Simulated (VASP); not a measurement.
# KBr (F-43m) in VASP: a series of runs

Aim: see how the results for KBr move with the level of theory and the settings. Levels: r2SCAN, PBE, PBEsol, LDA. Tasks: single point, relaxation of cell and atoms.

All numbers are computed with VASP 6.6.1; they aren't measurements. Logs are shortened: lines on timing, memory, paths and dates and some standing lists are left out, and cuts for length are marked.

## 1. The cell of the first run

Symmetry: F-43m, No. 216, cubic system. Conventional cell: a = 7.377 Å, b = 7.377 Å, c = 7.377 Å, α = 90.00°, β = 90.00°, γ = 90.00°. Within 4.2 Å of K (site symmetry -43m) lie 4 Br at 3.19 Å. Br (site symmetry -43m) has 4 K at 3.19 Å within 4.2 Å.

## 2. Single point, r2SCAN

Contents of POSCAR:

```
KBr
1.0
    0.0000000000      3.6882992884      3.6882992884
    3.6882992884      0.0000000000      3.6882992884
    3.6882992884      3.6882992884      0.0000000000
K Br
1 1
Direct
    0.0000000000      0.0000000000      0.0000000000
    0.2500000000      0.2500000000      0.2500000000
```

Contents of INCAR.step1:

```
SYSTEM = KBr
  ALGO = Normal
  EDIFF = 1E-4
  ENCUT = 520
  GGA = PE
  ISMEAR = -1
  LASPH = .True.
  LCHARG = .False.
  LREAL = .False.
  LWAVE = .True.
  NBANDS = 15
  NELM = 60
  PREC = Accurate
  SIGMA = 0.02
```

Contents of INCAR.step2:

```
SYSTEM = KBr
  ALGO = Normal
  EDIFF = 1E-7
  ENCUT = 520
  ISIF = 2
  ISMEAR = -1
  ISTART = 1
  LASPH = .True.
  LCHARG = .True.
  LELF = .True.
  LMIXTAU = .True.
  LREAL = .False.
  LVHAR = .True.
  LWAVE = .False.
  METAGGA = R2SCAN
  NBANDS = 15
  NELM = 60
  PREC = Accurate
  SIGMA = 0.02
```

Contents of KPOINTS:

```
k-points
0
Gamma
  6 6 6
  0 0 0
```

Potentials or basis: VASP PAW PBE potentials, release 64 (K_sv, Br).

Command:

```sh
> cat potpaw_PBE.64/K_sv/POTCAR potpaw_PBE.64/Br/POTCAR > POTCAR
> cp INCAR.step1 INCAR
> mpirun -np 1 vasp_std > vasp.out
> cp INCAR.step2 INCAR
> mpirun -np 1 vasp_std > vasp.out
```

OUTCAR:

```text
SYSTEM = KBr
   EDIFF = 1E-7
   ENCUT = 520
   ISIF = 2
   ISMEAR = -1
   ISTART = 1
   LASPH = .True.
   LREAL = .False.
   METAGGA = R2SCAN
   NELM = 60
   PREC = Accurate

 ion  position               nearest neighbor table
   1  0.000  0.000  0.000-   2 3.19   2 3.19   2 3.19   2 3.19
   2  0.250  0.250  0.250-   1 3.19   1 3.19   1 3.19   1 3.19

  LATTYP: Found a face centered cubic cell.
 ALAT       =     7.3765985768

  Lattice vectors:

 A1 = (   0.0000000000,   3.6882992884,   3.6882992884)
 A2 = (   3.6882992884,   0.0000000000,   3.6882992884)
 A3 = (   3.6882992884,   3.6882992884,   0.0000000000)

Analysis of symmetry for initial positions (statically):
=====================================================================
 Subroutine PRICEL returns:
 Original cell was already a primitive cell.

 Routine SETGRP: Setting up the symmetry group for a
 face centered cubic supercell.

 Subroutine GETGRP returns: Found 24 space group operations
 (whereof 24 operations were pure point group operations)
 out of a pool of 48 trial point group operations.

The static configuration has the point symmetry T_d .

Analysis of symmetry for dynamics (positions and initial velocities):
=====================================================================
 Subroutine PRICEL returns:
 Original cell was already a primitive cell.

 Routine SETGRP: Setting up the symmetry group for a
 face centered cubic supercell.

 Subroutine GETGRP returns: Found 24 space group operations
 (whereof 24 operations were pure point group operations)
 out of a pool of 48 trial point group operations.

The dynamic configuration has the point symmetry T_d .

 Subroutine INISYM returns: Found 24 space group operations
 (whereof 24 operations are pure point group operations),
 and found     1 'primitive' translations

----------------------------------------------------------------------------------------

                                     Primitive cell

  volume of cell :     100.3479

  direct lattice vectors                    reciprocal lattice vectors
     0.000000000  3.688299288  3.688299288    -0.135563836  0.135563836  0.135563836
     3.688299288  0.000000000  3.688299288     0.135563836 -0.135563836  0.135563836
     3.688299288  3.688299288  0.000000000     0.135563836  0.135563836 -0.135563836

  length of vectors
     5.216042876  5.216042876  5.216042876     0.234803452  0.234803452  0.234803452

  position of ions in fractional coordinates (direct lattice)
     0.000000000  0.000000000  0.000000000
     0.250000000  0.250000000  0.250000000

  ion indices of the primitive-cell ions
   primitive index   ion index
                 1           1
                 2           2

----------------------------------------------------------------------------------------

 KPOINTS: k-points

Automatic generation of k-mesh.
 Grid dimensions read from file:
 generate k-points for:    6    6    6

 Generating k-lattice:

  Cartesian coordinates                     Fractional coordinates (reciprocal lattice)
    -0.022593973  0.022593973  0.022593973     0.166666667  0.000000000  0.000000000
     0.022593973 -0.022593973  0.022593973     0.000000000  0.166666667  0.000000000
     0.022593973  0.022593973 -0.022593973     0.000000000  0.000000000  0.166666667

  Length of vectors
     0.039133909  0.039133909  0.039133909

  Shift w.r.t. Gamma in fractional coordinates (k-lattice)
     0.000000000  0.000000000  0.000000000

 Subroutine IBZKPT returns following result:
 ===========================================

 Found     16 irreducible k-points:

 Following reciprocal coordinates:
            Coordinates               Weight
  0.000000  0.000000  0.000000      1.000000
  0.166667  0.000000  0.000000      8.000000
  0.333333  0.000000  0.000000      8.000000
  0.500000  0.000000  0.000000      4.000000
  0.166667  0.166667  0.000000      6.000000
  0.333333  0.166667  0.000000     24.000000
[... 8 lines left out ...]
 -0.333333  0.333333  0.166667     24.000000
 -0.333333  0.500000  0.166667     12.000000
   k-points           NKPTS =     16   k-points in BZ     NKDIM =     16   number of bands    NBANDS=     15
   number of dos      NEDOS =    301   number of ions     NIONS =      2
   total plane-waves  NPLWV =  64000
   dimension x,y,z NGX =    40 NGY =   40 NGZ =   40
   dimension x,y,z NGXF=    80 NGYF=   80 NGZF=   80
   ions per type =               1   1
   NGX,Y,Z   is equivalent  to a cutoff of  12.75, 12.75, 12.75 a.u.
   NGXF,Y,Z  is equivalent  to a cutoff of  25.50, 25.50, 25.50 a.u.
 SYSTEM =  KBr
   PREC   = accura    normal or accurate (medium, high low for compatibility)
   ISTART =      1    job   : 0-new  1-cont  2-samecut
   ICHARG =      0    charge: 1-file 2-atom 10-const
   ISPIN  =      1    spin polarized calculation?
   LNONCOLLINEAR =      F non collinear calculations
   LSORBIT =      F    spin-orbit coupling
   LASPH  =      T    aspherical Exc in radial PAW
   ENCUT  =  520.0 eV  38.22 Ry    6.18 a.u.   9.70  9.70  9.70*2*pi/ulx,y,z
   NELM   =     60;   NELMIN=  2; NELMDL=  0     # of ELM steps
   EDIFF  = 0.1E-06   stopping-criterion for ELM
   LREAL  =      F    real-space projection
   EDIFFG = 0.1E-05   stopping-criterion for IOM
   NSW    =      0    number of steps for IOM
   IBRION =     -1    ionic relax: 0-MD 1-quasi-New 2-CG
   NFREE  =      0    steps in history (QN), initial steepest desc. (CG)
   ISIF   =      2    stress and relaxation
   ISYM   =      2    0-nonsym 1-usesym 2-fastsym
   POTIM  = 0.5000    time-step for ionic-motion
   TEBEG  =    0.0;   TEEND  =   0.0 temperature during run
   PSTRESS=    0.0 pullay stress
   NELECT =      16.0000    total number of electrons
   NUPDOWN=      -1.0000    fix difference up-down
   EMIN   =  10.00;   EMAX   =-10.00  energy-range for DOS
   EFERMI =   0.00;   METHOD = LEGACY
   ISMEAR =    -1;   SIGMA  =   0.02  broadening in eV -4-tet -1-fermi 0-gaus
   EFERMI_NEDOS =   21; number of points for ismear=-14 and -15
   IALGO  =     38    algorithm
   IMIX   =      4    mixing-type and parameters
     AMIX     =   0.40;   BMIX     =  1.00
     AMIX_MAG =   1.60;   BMIX_MAG =  1.00
  volume/ion in A,a.u.               =      50.17       338.59
  Fermi-wavevector in a.u.,A,eV,Ry     =   0.887725  1.677558 10.722159  0.788056
  Thomas-Fermi vector in A             =   2.009061
   LORBIT       =      0    0 simple, 1 ext, 2 COOP (PROOUT), +10 PAW based schemes
   METAGGA = R2SCAN    functional components
   LHFCALC =     F    Hartree Fock is set to
   AEXX    =    0.0000 exact exchange contribution
   IVDW    =     0    specifies the selected vdW correction
   LEPSILON=     F    determine dielectric tensor
   LRPA    =     F    only Hartree local field effects (RPA)
 non-spin polarized calculation
  energy-cutoff  :      520.00
  volume of cell :      100.35
 maximum number of plane-waves:      2733
   NGX = 19   NGY = 19   NGZ = 19

 number of electron      15.9999997 magnetization

 Free energy of the ion-electron system (eV)
  ---------------------------------------------------
  ext. energy  EPLUGINS =         0.00000000
  ---------------------------------------------------
  free energy    TOTEN  =       -22.96736053 eV

  energy without entropy =      -22.96736053  energy(sigma->0) =      -22.96736053

 E-fermi :  -2.9578     XC(G=0):  -6.1889

 val. band max:       -3.5071393194   @ k =  -0.3333   0.1667   0.0000
 cond. band min:       1.3348748243   @ k =   0.0000   0.0000   0.0000
 fundamental gap:      4.8420141436
 Fermi energy:        -2.9577525684

 k-point     1 :       0.0000    0.0000    0.0000
  band No.  band energies     occupation
      1     -32.4232      2.00000
      2     -15.8133      2.00000
      3     -15.1457      2.00000
      4     -15.1457      2.00000
      5     -15.1457      2.00000
      6      -3.5213      2.00000
      7      -3.5213      2.00000
      8      -3.5213      2.00000
      9       1.3349      0.00000
     10       5.8488      0.00000
     11       5.8488      0.00000
     12       6.8375      0.00000
     13       6.8375      0.00000
     14       6.8375      0.00000
     15       7.6673      0.00000

 k-point     2 :       0.1667    0.0000    0.0000
  band No.  band energies     occupation
      1     -32.4228      2.00000
      2     -15.8709      2.00000
      3     -15.1473      2.00000
      4     -15.1473      2.00000
      5     -15.0816      2.00000
      6      -3.6309      2.00000
      7      -3.5177      2.00000
      8      -3.5177      2.00000
      9       1.7617      0.00000
     10       5.5687      0.00000
     11       5.5687      0.00000
     12       6.3953      0.00000
     13       6.9201      0.00000
     14       7.3724      0.00000
     15       7.3724      0.00000

 k-point     3 :       0.3333    0.0000    0.0000
  band No.  band energies     occupation
      1     -32.4221      2.00000
      2     -15.9636      2.00000
      3     -15.1506      2.00000
      4     -15.1506      2.00000
      5     -14.9760      2.00000
      6      -3.8112      2.00000
      7      -3.5112      2.00000
      8      -3.5112      2.00000
      9       2.7334      0.00000
     10       5.0568      0.00000
     11       5.3858      0.00000
     12       5.3858      0.00000
     13       6.8933      0.00000
     14       7.1141      0.00000
     15       7.1141      0.00000
[... 199 lines left out ...]
 k-point    15 :      -0.3333    0.3333    0.1667
  band No.  band energies     occupation
      1     -32.4214      2.00000
      2     -16.0358      2.00000
      3     -15.1665      2.00000
      4     -15.1579      2.00000
      5     -14.8743      2.00000
      6      -3.7797      2.00000
      7      -3.6727      2.00000
      8      -3.5214      2.00000
      9       3.4207      0.00000
     10       4.2473      0.00000
     11       5.4192      0.00000
     12       5.9492      0.00000
     13       6.8981      0.00000
     14       7.3199      0.00000
     15       7.6296      0.00000

 k-point    16 :      -0.3333    0.5000    0.1667
  band No.  band energies     occupation
      1     -32.4212      2.00000
      2     -16.0469      2.00000
      3     -15.1657      2.00000
      4     -15.1613      2.00000
      5     -14.8594      2.00000
      6      -3.8304      2.00000
      7      -3.6275      2.00000
      8      -3.5314      2.00000
      9       3.2109      0.00000
     10       4.2740      0.00000
     11       6.1636      0.00000
     12       6.2873      0.00000
     13       6.5835      0.00000
     14       6.9798      0.00000
     15       7.5698      0.00000

------------------------ aborting loop because EDIFF is reached ----------------------------------------

  FORCE on cell =-STRESS in cart. coord.  units (eV):
  Direction    XX          YY          ZZ          XY          YZ          ZX
  --------------------------------------------------------------------------------------
  -------------------------------------------------------------------------------------
  Total        0.0054044      0.0054044      0.0054044     -0.0000000      0.0000000     -0.0000000
  in kB        0.0862883      0.0862883      0.0862883     -0.0000000      0.0000000     -0.0000000
  external PRESSURE =       0.0862883 kB  Pullay stress =       0.0000000 kB

 VOLUME and BASIS-vectors are now :
 -----------------------------------------------------------------------------
  energy-cutoff  :      520.00
  volume of cell :      100.35
      direct lattice vectors                 reciprocal lattice vectors
     0.000000000  3.688299288  3.688299288    -0.135563836  0.135563836  0.135563836
     3.688299288  0.000000000  3.688299288     0.135563836 -0.135563836  0.135563836
     3.688299288  3.688299288  0.000000000     0.135563836  0.135563836 -0.135563836

 POSITION                                       TOTAL-FORCE (eV/Angst)
 -----------------------------------------------------------------------------------
      0.00000      0.00000      0.00000         0.000000      0.000000      0.000000
      1.84415      1.84415      1.84415        -0.000000     -0.000000     -0.000000
 -----------------------------------------------------------------------------------
    total drift:                               -0.000000     -0.000000     -0.000000

  FREE ENERGIE OF THE ION-ELECTRON SYSTEM (eV)
  ---------------------------------------------------
  free  energy   TOTEN  =       -22.9673605272 eV

  energy  without entropy=      -22.9673605272  energy(sigma->0) =      -22.96736053
```

Run time: 2.2 min. Hardware: 1 thread of Intel Xeon 6975P-C (Granite Rapids), shared host; peak memory 0.25 GiB.

Results:

```yaml
Free_energy: -22.9674 eV
Pressure: 0.0 GPa
Band_gap_on_the_k_mesh: 4.84 eV (least direct gap 4.86 eV)
```

Levels at points of the mesh, in eV from the valence-band top:
| k point | band 6 | band 7 | band 8 | band 9 | band 10 | band 11 |
| --- | --- | --- | --- | --- | --- | --- |
| (0.00, 0.00, 0.00) | -0.01 | -0.01 | -0.01 | 4.84 | 9.36 | 9.36 |
| (0.50, 0.00, 0.00) | -0.38 | 0.00 | 0.00 | 7.18 | 7.49 | 8.89 |
| (0.50, 0.50, 0.00) | -0.42 | -0.02 | -0.02 | 6.53 | 7.77 | 9.88 |

Caveat: the structure was generated, so it needn't be the stable form of KBr; the PAW data sets were made with another functional, which shifts forces and pressure a little. A k mesh can miss the band edges.

## 3. Single point, r2SCAN

POSCAR is that of step 2.

Contents of INCAR.step1:

```
  PREC = Accurate
  ENCUT = 520
  ISMEAR = 0
  SIGMA = 0.01
  LREAL = F
  LASPH = T
  NELM = 80
  NBANDS = 15
  GGA = PE
  ALGO = Normal
  EDIFF = 1E-4
  LWAVE = T
  LCHARG = F
```

Contents of INCAR.step2:

```
  PREC = Accurate
  ENCUT = 520
  EDIFF = 1E-7
  ISMEAR = 0
  SIGMA = 0.01
  LREAL = F
  LASPH = T
  NELM = 80
  ALGO = Normal
  ISIF = 2
  LWAVE = F
  LCHARG = F
  METAGGA = R2SCAN
  LMIXTAU = T
  NBANDS = 15
  ISTART = 1
```

Contents of KPOINTS:

```
Automatic mesh
0
Gamma
  6 6 6
```

Potentials or basis: VASP PAW PBE potentials, release 64 (K_sv, Br).

Command:

```sh
> cat potpaw_PBE.64/K_sv/POTCAR potpaw_PBE.64/Br/POTCAR > POTCAR
> cp INCAR.step1 INCAR
> mpirun -np 1 vasp_std > vasp.out
> cp INCAR.step2 INCAR
> mpirun -np 1 vasp_std > vasp.out
```

It took 2.3 min on 1 thread of Intel Xeon 6975P-C (Granite Rapids), shared host; peak memory 0.26 GiB.

Results (log left out):

| Property | Result |
| --- | --- |
| Free energy | -22.9674 eV |
| Pressure | 0.0 GPa |
| Band gap on the k mesh | 4.84 eV (least direct gap 4.86 eV) |

Levels at points of the mesh, in eV from the valence-band top:
```tsv
k point	band 5	band 6	band 7	band 8	band 9	band 10	band 11	band 12
(0.00, 0.00, 0.00)	-11.64	-0.01	-0.01	-0.01	4.84	9.36	9.36	10.34
(0.50, 0.00, 0.00)	-11.42	-0.38	0.00	0.00	7.18	7.49	8.89	8.89
(0.50, 0.50, 0.00)	-11.36	-0.42	-0.02	-0.02	6.53	7.77	9.88	10.25
```

Caveat: the structure was generated, so it needn't be the stable form of KBr; the PAW data sets were made with another functional, which shifts forces and pressure a little.

## 4. Relaxation of cell and atoms, PBE

This run uses another cell than the first one, of 43.14 Å³/atom.

Contents of INCAR:

```
SYSTEM = KBr
ALGO     = Normal         ! electronic algorithm
EDIFF    = 1E-6           ! SCF threshold, eV
EDIFFG   = -0.005         ! ionic threshold
ENCUT    = 600            ! plane-wave cutoff, eV
GGA      = PE             ! functional
IBRION   = 2              ! ionic algorithm
ISIF     = 3              ! what is computed and relaxed
ISMEAR   = -1             ! smearing method
LASPH    = .True.         ! aspherical terms in the spheres
LCHARG   = .False.        ! write CHGCAR
LREAL    = .False.        ! projectors in reciprocal space
LWAVE    = .False.        ! write WAVECAR
NELM     = 80             ! most SCF steps
NSW      = 80             ! ionic steps
PREC     = Accurate       ! precision mode
SIGMA    = 0.02           ! smearing width, eV
```

Contents of KPOINTS:

```
k-points
0
Gamma
  6 6 6
  0 0 0
```

Contents of POSCAR:

```
KBr
1.0
    0.0000000000      3.5072874153      3.5072874153
    3.5072874153      0.0000000000      3.5072874153
    3.5072874153      3.5072874153      0.0000000000
K Br
1 1
Direct
    0.0000000000      0.0000000000      0.0000000000
    0.2500000000      0.2500000000      0.2500000000
```

Command:

```sh
> cat potpaw_PBE.64/K_sv/POTCAR potpaw_PBE.64/Br/POTCAR > POTCAR
> mpirun -np 1 vasp_std > vasp.out
```

Run time: 2.2 min. Hardware: 1 thread of Intel Xeon 6975P-C (Granite Rapids), shared host; peak memory 0.25 GiB.

It converged, with:

```
Free energy                           : -6.0368 eV
Relaxed volume                        : 51.67 Å³/atom
Relaxed cell                          : a = 5.268 Å, b = 5.268 Å, c = 5.268 Å, α = 60.00°, β = 60.00°, γ = 60.00°
Space group after relaxing (to 0.1 Å) : F-43m (No. 216)
Energy gained by relaxing             : 56.2 meV/atom
Ionic steps                           : 6
Pressure after relaxing               : 0.0 GPa
Band gap on the k mesh                : 4.23 eV (least direct gap 4.24 eV)
```

The path:
| step | energy change (eV) | largest force (eV/Å) | pressure (GPa) | volume (Å³) |
| --- | --- | --- | --- | --- |
| 1 | 0.0000 | 0.0000 | 2.51 | 86.29 |
| 2 | -0.0901 | 0.0000 | 0.94 | 94.99 |
| 3 | -0.1114 | 0.0000 | 0.18 | 101.41 |
| 4 | -0.1124 | 0.0000 | 0.02 | 103.09 |
| 5 | -0.1124 | 0.0000 | -0.02 | 103.44 |
| 6 | -0.1124 | 0.0000 | -0.01 | 103.35 |

Final structure:
```xyz
2
Lattice="0.0000 3.7247 3.7247 3.7247 0.0000 3.7247 3.7247 3.7247 0.0000" Properties=species:S:1:pos:R:3 pbc="T T T"
K     3.7247    3.7247    7.4494
Br    1.8623    1.8623    1.8623
```

Levels at points of the mesh, in eV from the valence-band top:
```
           k point  band 5  band 6  band 7  band 8  band 9  band 10  band 11  band 12
(0.00, 0.00, 0.00)  -11.36   -0.01   -0.01   -0.01    4.23     8.56     8.56     9.51
(0.50, 0.00, 0.00)  -11.15   -0.38    0.00    0.00    6.44     6.89     8.15     8.15
(0.50, 0.50, 0.00)  -11.08   -0.41   -0.02   -0.02    6.04     7.13     8.74     9.38
```

Caveat: the volume moved by over 15 % at a fixed basis, so the end points are rough; the structure was generated, so it needn't be the stable form of KBr.

[end of part 1 of 2]
